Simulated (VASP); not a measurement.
# Rb8CCl8O2 in VASP: a series of runs

The runs below take Rb8CCl8O2 through single point, with PBEsol.

Everything below comes from runs of VASP 6.6.1. Logs are shortened: lines on timing, memory, paths and dates and some standing lists are left out, and cuts for length are marked.

### Step 1. The cell of the first run

The cell holds a slab with vacuum, 19 atoms: a = 7.872 Å, b = 7.872 Å, c = 18.904 Å, α = 90.00°, β = 90.00°, γ = 90.00°.

### Step 2. Single point, PBEsol

INCAR

```
SYSTEM = Rb8CCl8O2
PREC     = Accurate       ! precision mode
ENCUT    = 520            ! plane-wave cutoff, eV
EDIFF    = 1E-7           ! SCF threshold, eV
ISMEAR   = 0              ! smearing method
SIGMA    = 0.05           ! smearing width, eV
LREAL    = Auto         
LASPH    = .TRUE.         ! aspherical terms in the spheres
NELM     = 80             ! most SCF steps
ALGO     = Normal         ! electronic algorithm
ISIF     = 2              ! what is computed and relaxed
LWAVE    = .FALSE.        ! write WAVECAR
LCHARG   = .FALSE.        ! write CHGCAR
GGA      = PS             ! functional
NBANDS   = 87             ! bands
```

KPOINTS

```
Automatic mesh
0
G
  2 2 1
  0 0 0
```

POSCAR

```
Rb8CCl8O2
1.0
    7.8719410000      0.0000000000      0.0000000000
    0.0000000000      7.8719410000      0.0000000000
    0.0000000000      0.0000000000     18.9039560000
Rb Cl C O
8 8 1 2
Direct
    0.0000000000      0.0000000000      0.0528990000
   -0.0002660965     -0.0396728281      0.2538462702
    0.0000000000      0.5000000000      0.0528990000
   -0.0045751853      0.4777088644      0.4035877277
    0.5000000000      0.0000000000      0.0528990000
    0.4998450211     -0.0213011762      0.2684568712
    0.5000000000      0.5000000000      0.0528990000
    0.5403845989      0.4911851241      0.2542568215
    0.2472023128      0.2531219057     -0.0372177638
    0.2702634916      0.2256924052      0.1593197170
    0.2516510229      0.7493123134      0.1191531507
    0.2554913574      0.7102786488      0.3307356972
    0.7506419780      0.2486783714      0.1187454948
    0.7586767599      0.2250592316      0.3320825481
    0.7473022976      0.7523509472      0.1237262733
    0.7560760043      0.7420541485      0.3436994610
    0.1012100345      0.9293012623      0.4500709774
    0.1275027551      1.0544268656      0.4185754458
    0.0735178621      0.8106908605      0.4853102008
```

Potentials or basis: VASP PAW PBE potentials, release 64 (Rb_sv, Cl, C, O).

Command:

```console
$ cat potpaw_PBE.64/Rb_sv/POTCAR potpaw_PBE.64/Cl/POTCAR potpaw_PBE.64/C/POTCAR potpaw_PBE.64/O/POTCAR > POTCAR
$ mpirun -np 1 vasp_std > vasp.out
```

OUTCAR:

```text
SYSTEM = Rb8CCl8O2
   PREC = Accurate
   ENCUT = 520
   EDIFF = 1E-7
   ISMEAR = 0
   LREAL = Auto
   LASPH = .TRUE.
   NELM = 80
   ISIF = 2
   GGA = PS

 ion  position               nearest neighbor table
   1  0.000  0.000  0.053-  13 3.04  11 3.06  15 3.09   9 3.26  10 3.42   2 3.81   5 3.94   3 3.94
                             3 3.94   5 3.94   7 5.57   7 5.57   7 5.57   7 5.57   6 5.67   6 5.67
   2  1.000  0.960  0.254-  16 3.08  12 3.17  14 3.18  18 3.36  10 3.48  15 3.56  11 3.63  17 3.80
                             1 3.81  13 3.94   6 3.95   6 3.95   4 4.74   4 4.96   8 5.17   3 5.25
   3  0.000  0.500  0.053-  13 3.05  11 3.06  15 3.11   9 3.24  10 3.64   7 3.94   1 3.94   1 3.94
                             7 3.94   2 5.25   8 5.25   5 5.57   5 5.57   5 5.57   5 5.57   2 5.70
   4  0.995  0.478  0.404-  16 3.03  14 3.04  12 3.07  19 3.10  18 3.50  17 3.76   8 4.56   2 4.74
                             2 4.96   8 5.14
   5  0.500  0.000  0.053-  13 3.05  11 3.05  15 3.06  10 3.24   9 3.29   7 3.94   1 3.94   7 3.94
                             1 3.94   6 4.08   8 5.44   2 5.48   2 5.48   8 5.53   3 5.57   3 5.57
   6  0.500  0.979  0.268-  14 3.06  12 3.09  16 3.09  10 3.36  15 3.80   8 3.86  11 3.88   2 3.95
                             2 3.95  13 4.05   8 4.06   5 4.08   7 5.55   1 5.67   1 5.67   7 5.78
   7  0.500  0.500  0.053-  11 3.04  13 3.06  15 3.09   9 3.26  10 3.46   8 3.82   3 3.94   5 3.94
                             5 3.94   3 3.94   6 5.55   1 5.57   1 5.57   1 5.57   1 5.57   6 5.78
   8  0.540  0.491  0.254-  14 3.08  16 3.11  12 3.18  10 3.48  13 3.60  15 3.60   7 3.82   6 3.86
                            11 3.98   6 4.06   4 4.56   4 5.14   2 5.17   3 5.25   5 5.44   2 5.53
   9  0.247  0.253  0.963-   3 3.24   7 3.26   1 3.26   5 3.29
  10  0.270  0.226  0.159-   5 3.24   6 3.36   1 3.42   7 3.46   2 3.48   8 3.48   3 3.64
  11  0.252  0.749  0.119-   7 3.04   5 3.05   3 3.06   1 3.06   2 3.63   6 3.88   8 3.98
  12  0.255  0.710  0.331-   4 3.07   6 3.09   2 3.17   8 3.18
  13  0.751  0.249  0.119-   1 3.04   5 3.05   3 3.05   7 3.06   8 3.60   2 3.94   6 4.05
  14  0.759  0.225  0.332-   4 3.04   6 3.06   8 3.08   2 3.18
  15  0.747  0.752  0.124-   5 3.06   7 3.09   1 3.09   3 3.11   2 3.56   8 3.60   6 3.80
  16  0.756  0.742  0.344-   4 3.03   2 3.08   6 3.09   8 3.11
  17  0.101  0.929  0.450-  19 1.17  18 1.17   4 3.76   2 3.80
  18  0.128  0.054  0.419-  17 1.17   2 3.36   4 3.50
  19  0.074  0.811  0.485-  17 1.17   4 3.10

  LATTYP: Found a simple tetragonal cell.
 ALAT       =     7.8719410000
 C/A-ratio  =     2.4014351734

  Lattice vectors:

 A1 = (   7.8719410000,   0.0000000000,   0.0000000000)
 A2 = (   0.0000000000,   7.8719410000,   0.0000000000)
 A3 = (   0.0000000000,   0.0000000000,  18.9039560000)

Analysis of symmetry for initial positions (statically):
=====================================================================
 Subroutine PRICEL returns:
 Original cell was already a primitive cell.

 Routine SETGRP: Setting up the symmetry group for a
 simple tetragonal supercell.

 Subroutine GETGRP returns: Found  1 space group operations
 (whereof  1 operations were pure point group operations)
 out of a pool of 16 trial point group operations.

The static configuration has the point symmetry C_1 .

Analysis of symmetry for dynamics (positions and initial velocities):
=====================================================================
 Subroutine PRICEL returns:
 Original cell was already a primitive cell.

 Routine SETGRP: Setting up the symmetry group for a
 simple tetragonal supercell.

 Subroutine GETGRP returns: Found  1 space group operations
 (whereof  1 operations were pure point group operations)
 out of a pool of 16 trial point group operations.

The dynamic configuration has the point symmetry C_1 .

 Subroutine INISYM returns: Found  1 space group operations
 (whereof  1 operations are pure point group operations),
 and found     1 'primitive' translations

----------------------------------------------------------------------------------------

                                     Primitive cell

  volume of cell :    1171.4300

  direct lattice vectors                    reciprocal lattice vectors
     7.871941000  0.000000000  0.000000000     0.127033472  0.000000000  0.000000000
     0.000000000  7.871941000  0.000000000     0.000000000  0.127033472  0.000000000
     0.000000000  0.000000000 18.903956000     0.000000000  0.000000000  0.052898981

  length of vectors
     7.871941000  7.871941000 18.903956000     0.127033472  0.127033472  0.052898981

[... 44 lines left out ...]

 KPOINTS: Automatic mesh

Automatic generation of k-mesh.
 Grid dimensions read from file:
 generate k-points for:    2    2    1

 Generating k-lattice:

  Cartesian coordinates                     Fractional coordinates (reciprocal lattice)
     0.063516736  0.000000000  0.000000000     0.500000000  0.000000000  0.000000000
     0.000000000  0.063516736  0.000000000     0.000000000  0.500000000  0.000000000
     0.000000000  0.000000000  0.052898981     0.000000000  0.000000000  1.000000000

  Length of vectors
     0.063516736  0.063516736  0.052898981

  Shift w.r.t. Gamma in fractional coordinates (k-lattice)
     0.000000000  0.000000000  0.000000000

 Subroutine IBZKPT returns following result:
 ===========================================

 Found      4 irreducible k-points:

 Following reciprocal coordinates:
            Coordinates               Weight
  0.000000  0.000000  0.000000      1.000000
  0.500000  0.000000  0.000000      1.000000
  0.000000  0.500000  0.000000      1.000000
  0.500000  0.500000  0.000000      1.000000
   k-points           NKPTS =      4   k-points in BZ     NKDIM =      4   number of bands    NBANDS=     87
   number of dos      NEDOS =    301   number of ions     NIONS =     19
   total plane-waves  NPLWV = 518400
   dimension x,y,z NGX =    60 NGY =   60 NGZ =  144
   dimension x,y,z NGXF=   120 NGYF=  120 NGZF=  288
   ions per type =               8   8   1   2
   NGX,Y,Z   is equivalent  to a cutoff of  12.67, 12.67, 12.66 a.u.
   NGXF,Y,Z  is equivalent  to a cutoff of  25.34, 25.34, 25.33 a.u.
 SYSTEM =  Rb8CCl8O2
   PREC   = accura    normal or accurate (medium, high low for compatibility)
   ISTART =      0    job   : 0-new  1-cont  2-samecut
   ICHARG =      2    charge: 1-file 2-atom 10-const
   ISPIN  =      1    spin polarized calculation?
   LNONCOLLINEAR =      F non collinear calculations
   LSORBIT =      F    spin-orbit coupling
   LASPH  =      T    aspherical Exc in radial PAW
   ENCUT  =  520.0 eV  38.22 Ry    6.18 a.u.  14.64 14.64 35.15*2*pi/ulx,y,z
   NELM   =     80;   NELMIN=  2; NELMDL= -5     # of ELM steps
   EDIFF  = 0.1E-06   stopping-criterion for ELM
   LREAL  =      T    real-space projection
   EDIFFG = 0.1E-05   stopping-criterion for IOM
   NSW    =      0    number of steps for IOM
   IBRION =     -1    ionic relax: 0-MD 1-quasi-New 2-CG
   NFREE  =      0    steps in history (QN), initial steepest desc. (CG)
   ISIF   =      2    stress and relaxation
   ISYM   =      2    0-nonsym 1-usesym 2-fastsym
   POTIM  = 0.5000    time-step for ionic-motion
   TEBEG  =    0.0;   TEEND  =   0.0 temperature during run
   PSTRESS=    0.0 pullay stress
   NELECT =     144.0000    total number of electrons
   NUPDOWN=      -1.0000    fix difference up-down
   EMIN   =  10.00;   EMAX   =-10.00  energy-range for DOS
   EFERMI =   0.00;   METHOD = LEGACY
   ISMEAR =     0;   SIGMA  =   0.05  broadening in eV -4-tet -1-fermi 0-gaus
   EFERMI_NEDOS =   21; number of points for ismear=-14 and -15
   IALGO  =     38    algorithm
   IMIX   =      4    mixing-type and parameters
     AMIX     =   0.40;   BMIX     =  1.00
     AMIX_MAG =   1.60;   BMIX_MAG =  1.00
  volume/ion in A,a.u.               =      61.65       416.06
  Fermi-wavevector in a.u.,A,eV,Ry     =   0.813998  1.538234  9.015130  0.662593
  Thomas-Fermi vector in A             =   1.923825
   LORBIT       =      0    0 simple, 1 ext, 2 COOP (PROOUT), +10 PAW based schemes
   GGA     = PS    functional components
   LHFCALC =     F    Hartree Fock is set to
   AEXX    =    0.0000 exact exchange contribution
   IVDW    =     0    specifies the selected vdW correction
   LEPSILON=     F    determine dielectric tensor
   LRPA    =     F    only Hartree local field effects (RPA)
 non-spin polarized calculation
 Gauss-broadening in eV      SIGMA  =   0.05
  energy-cutoff  :      520.00
  volume of cell :     1171.43
 maximum number of plane-waves:     31583
 NGX is ok and might be reduce to    60

 number of electron     143.9999996 magnetization

 Free energy of the ion-electron system (eV)
  ---------------------------------------------------
  ext. energy  EPLUGINS =         0.00000000
  ---------------------------------------------------
  free energy    TOTEN  =       -75.68931318 eV

  energy without entropy =      -75.68931318  energy(sigma->0) =      -75.68931318

 E-fermi :  -2.5124     XC(G=0):  -4.3237

 val. band max:       -2.8051742440   @ k =   0.0000   0.0000   0.0000
 cond. band min:       0.2919177800   @ k =   0.0000   0.0000   0.0000
 fundamental gap:      3.0970920240
 Fermi energy:        -2.5124075762

 k-point     1 :       0.0000    0.0000    0.0000
  band No.  band energies     occupation
      1     -28.5863      2.00000
      2     -28.5698      2.00000
      3     -28.5036      2.00000
      4     -28.3979      2.00000
      5     -27.6508      2.00000
      6     -27.6380      2.00000
[... 337 lines left out ...]
     83       3.2459      0.00000
     84       3.3043      0.00000
 [bands above 84 left out]

------------------------ aborting loop because EDIFF is reached ----------------------------------------

  FORCE on cell =-STRESS in cart. coord.  units (eV):
  Direction    XX          YY          ZZ          XY          YZ          ZX
  --------------------------------------------------------------------------------------
  -------------------------------------------------------------------------------------
  Total        4.8270488      5.8997659      0.4459514      0.3930038     -0.7422433     -0.1724327
  in kB        6.6020060      8.0691726      0.6099324      0.5375155     -1.0151740     -0.2358381
  external PRESSURE =       5.0937037 kB  Pullay stress =       0.0000000 kB

 VOLUME and BASIS-vectors are now :
 -----------------------------------------------------------------------------
  energy-cutoff  :      520.00
  volume of cell :     1171.43
      direct lattice vectors                 reciprocal lattice vectors
     7.871941000  0.000000000  0.000000000     0.127033472  0.000000000  0.000000000
     0.000000000  7.871941000  0.000000000     0.000000000  0.127033472  0.000000000
     0.000000000  0.000000000 18.903956000     0.000000000  0.000000000  0.052898981

 POSITION                                       TOTAL-FORCE (eV/Angst)
 -----------------------------------------------------------------------------------
      0.00000      0.00000      1.00000         0.389607      0.336208     -0.080123
      7.86985      7.55964      4.79870         0.000712      0.004167     -0.002711
      0.00000      3.93597      1.00000         0.317094     -0.310548      0.201617
      7.83593      3.76050      7.62940         0.006938     -0.010386      0.017524
      3.93597      0.00000      1.00000        -0.359245      0.361175     -0.089512
      3.93475      7.70426      5.07490        -0.003224      0.004472     -0.002530
[... 11 lines left out ...]
      1.00369      0.42845      7.91273         0.116755      0.563238     -0.336351
      0.57873      6.38171      9.17428        -0.135475     -0.563217      0.410850
 -----------------------------------------------------------------------------------
    total drift:                                0.002031      0.000375     -0.005855

  FREE ENERGIE OF THE ION-ELECTRON SYSTEM (eV)
  ---------------------------------------------------
  free  energy   TOTEN  =       -75.6893131848 eV

  energy  without entropy=      -75.6893131848  energy(sigma->0) =      -75.68931318
```

Wall time 32 min (1 thread of Intel Xeon 8259CL, shared host); peak memory 1.1 GiB.

What came out:

```
Free energy            : -75.6893 eV
Largest force          : 0.710 eV/Å
Band gap on the k mesh : 3.10 eV
```

Forces on the atoms (eV/Å):
```
Rb   0.390  0.336 -0.080
Rb   0.001  0.004 -0.003
Rb   0.317 -0.311  0.202
Rb   0.007 -0.010  0.018
Rb  -0.359  0.361 -0.090
Rb  -0.003  0.004 -0.003
Rb  -0.343 -0.386 -0.079
Rb  -0.007 -0.004 -0.006
Cl  -0.001  0.001 -0.008
Cl  -0.002  0.005  0.001
Cl   0.001 -0.001  0.018
Cl   0.001  0.005  0.006
Cl   0.000  0.000  0.010
Cl  -0.003 -0.008  0.001
Cl   0.002 -0.001  0.010
Cl  -0.004  0.009  0.007
C    0.022 -0.006 -0.081
O    0.117  0.563 -0.336
O   -0.135 -0.563  0.411
```

Levels at points of the mesh, in eV from the valence-band top:
| k point | band 69 | band 70 | band 71 | band 72 | band 73 | band 74 | band 75 | band 76 |
| --- | --- | --- | --- | --- | --- | --- | --- | --- |
| (0.00, 0.00, 0.00) | -0.43 | -0.39 | -0.05 | 0.00 | 3.10 | 4.27 | 4.69 | 4.83 |
| (0.50, 0.00, 0.00) | -0.48 | -0.45 | -0.30 | 0.00 | 3.59 | 4.04 | 4.66 | 5.03 |
| (0.00, 0.50, 0.00) | -0.51 | -0.44 | -0.27 | -0.05 | 3.59 | 4.05 | 4.77 | 5.04 |
| (0.50, 0.50, 0.00) | -0.49 | -0.44 | -0.34 | -0.27 | 3.83 | 4.32 | 4.33 | 4.89 |

Caveat: there is no dipole correction, which matters where the two faces differ; the PAW data sets were made with another functional, which shifts forces and pressure a little.

(Continued in part 2 of 2.)
